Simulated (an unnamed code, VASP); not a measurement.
Two plane-wave programs on SrSnP

```
Sr Sn P
1.0
     4.27872    0.00000    0.00000
     0.00000    4.27872    0.00000
     0.00000    0.00000    8.77656
Sr Sn P
2 2 2
Cartesian
  0.0000 2.1394 5.8630
  2.1394 0.0000 2.9135
  2.1394 0.0000 8.3251
  0.0000 2.1394 0.4514
  0.0000 2.1394 2.8939
  2.1394 0.0000 5.8827
```

Alike in both runs: functional LDA; k mesh 8 × 8 × 4; occupations gaussian, width 0.1 eV; no spin polarisation.

The unnamed code relaxed the structure, and its values are those at the end. VASP's run is a single point on that final structure, the one shown.

|  | VASP | unnamed code |
| --- | --- | --- |
| version | VASP 6.6.1 | unnamed code |
| potentials or method | VASP PAW LDA potentials, release 64 (Sr_sv, Sn_d, P) | scalar-relativistic, plane waves, PAW |
| plane-wave cutoff (eV) | 500 | 420 |
| valence electrons in the cell | 58 | 58 |

The unnamed code gave:

```
gap on the k mesh at the Fermi level (eV) : none
pressure (GPa)                            : 0.0
rms of the force components (eV/Å)        : 0.000
```

**Question.** What did VASP give for the same quantities?

**Answer.** gap on the k mesh at the Fermi level (eV): none; pressure (GPa): 0.1; rms of the force components (eV/Å): 0.006.

LDA's correlation is that of Perdew and Zunger in VASP and of Perdew and Wang (1992) in the unnamed code. A gap of «none» marks a metal or a gap that the smearing closes.

Cost of the runs:

- unnamed code: 275 s of wall time on 1 thread of an Intel Xeon at 2.5 GHz (Skylake/Cascade Lake), started by `dft run input.yaml --threads 1 --pin off --max-ram 3072MiB --backend cpu --events-out ev --progress --plain --runs-dir out`.

Each run was timed once on a shared host, so it is rough. The unnamed code's time covers its whole relaxation, of 7 steps. The unnamed code was a development build.
